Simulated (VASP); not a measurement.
Here is a VASP 6.6.1 calculation.

Contents of INCAR:

```
ALGO = Normal
EDIFF = 1E-6
ENCUT = 600
GGA = PS
GGA_COMPAT = False
ISIF = 2
ISMEAR = -1
LASPH = True
LCHARG = False
LREAL = False
LWAVE = False
NBANDS = 15
NELM = 120
PREC = Accurate
SIGMA = 0.01
```

The input KPOINTS:

```
k-points
0
Gamma
  6 6 6
```

Contents of POSCAR:

```
CSO
1.0
    3.2939900000      1.9017900000      2.0235200000
   -3.2939900000      1.9017900000      2.0235200000
    0.0000000000     -3.8035700000      2.0235200000
C S O
1 1 1
Direct
    0.7977000000      0.7977000000      0.7977000000
    0.5410000000      0.5410000000      0.5410000000
    0.9914900000      0.9914900000      0.9914900000
```

Potentials or basis: VASP PAW PBE potentials, release 64 (C, S, O).

Run with:

```console
$ cat potpaw_PBE.64/C/POTCAR potpaw_PBE.64/S/POTCAR potpaw_PBE.64/O/POTCAR > POTCAR
$ mpirun -np 1 vasp_std > vasp.out
```

Q: Estimate the largest force.

A: 0.221 eV/Å.

Q: Predict the pressure.

A: -0.5 GPa.

Forces in eV/Å, atoms in the order of the input:
```
C    0.000  0.000  0.116
S    0.000  0.000  0.105
O    0.000  0.000 -0.221
```

Caveat: this functional lacks dispersion, which holds the molecules together, so the pressure and a relaxed volume are unreliable; the PAW data sets were made with another functional, which shifts forces and pressure a little.

Run time: the PBEsol single point behind this (3 atoms in its input) took 44 s (wall time) on one MPI rank of Intel Xeon (Emerald Rapids). The host was shared, so the time is rough.
